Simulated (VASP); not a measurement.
PbSe: single point with PBE+D3(BJ)

PbSe:

```
Pb Se
1.0
     0.00000    3.00449    3.00449
     3.00449    0.00000    3.00449
     3.00449    3.00449    0.00000
Pb Se
1 1
Direct
  0.00000 0.00000 0.00000
  0.50000 0.50000 0.50000
```

* Program: VASP 6.6.1
* Task: single point
* Functional: PBE
* Dispersion: D3(BJ)
* Potentials or basis: VASP PAW PBE potentials, release 64 (Pb_d, Se)
* Cutoff: 500 eV
* k mesh: 10 × 10 × 10
* Occupations: gaussian, width 0.01 eV
* Spin: no spin polarisation

| Quantity | Value |
| --- | --- |
| Pressure | 3.6 GPa |
| Band gap on the k mesh | 0.09 eV |
| Dispersion energy per atom | -0.390 eV |

Levels at points of the mesh, in eV from the valence-band top:
| k point | band 6 | band 7 | band 8 | band 9 | band 10 | band 11 | band 12 | band 13 | band 14 | band 15 |
| --- | --- | --- | --- | --- | --- | --- | --- | --- | --- | --- |
| (0.00, 0.00, 0.00) | -14.14 | -6.27 | -2.20 | -2.20 | -2.20 | 4.78 | 4.78 | 4.78 | 6.33 | 6.33 |
| (0.50, 0.00, 0.00) | -12.94 | -9.20 | -1.75 | -1.75 | 0.00 | 0.09 | 1.51 | 1.51 | 8.56 | 10.05 |
| (0.50, 0.50, 0.00) | -12.47 | -7.54 | -5.52 | -3.65 | -3.65 | 3.39 | 5.77 | 5.77 | 6.23 | 11.36 |

It took 30 s on 1 thread of Intel Xeon 8481C, on a shared host, peak memory 0.21 GiB.

Caveat: the cell stands under pressure; spin-orbit coupling is left out, which moves the levels of the heavy elements. A k mesh can miss the band edges.
